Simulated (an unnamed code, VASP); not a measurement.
## One calculation of SiSbSe, two programs

```
Si Sb Se
1.0
     4.40019    0.00000    0.00000
    -2.20009    3.81067    0.00000
     0.00000    0.00000    5.71635
Si Sb Se
1 1 1
Direct
  0.00000 0.00000 0.00000
  0.33333 0.66667 0.50000
  0.33333 0.66667 0.00000
```

Alike in both runs: functional PBE; k mesh 5 × 5 × 4; occupations gaussian, width 0.2 eV; no spin polarisation.

The unnamed code relaxed the structure, and its values are those at the end. VASP's run is a single point on that final structure, the one shown.

|  | VASP | unnamed code |
| --- | --- | --- |
| version | VASP 6.6.1 | unnamed code |
| potentials or method | VASP PAW PBE potentials, release 64 (Si, Sb, Se) | scalar-relativistic, plane waves, PAW |
| plane-wave cutoff (eV) | 500 | 420 |
| valence electrons in the cell | 15 | 35 |

|  | VASP | unnamed code | unnamed code less VASP |
| --- | --- | --- | --- |
| gap on the k mesh at the Fermi level (eV) | none | none | - |
| pressure (GPa) | 0.4 | 0.4 | +0.01 |

A gap of «none» marks a metal or a gap that the smearing closes. VASP's potentials hold 15 valence electrons a cell and the unnamed code's 35, so a difference there can come from the potentials and not from the codes.

Neither program's run includes spin-orbit coupling.

Cost of the runs:

- unnamed code: 5.8 s of wall time on 1 thread of an AMD EPYC 9R45 (Zen 5), started by `dft run input.yaml --threads 1 --pin off --max-ram 2560MiB --backend cpu --events-out ev --progress --plain --runs-dir out`.

Each time is that of a single run on a shared host, so it is rough. The unnamed code's time covers its whole relaxation, of 4 steps. The unnamed code was a development build.
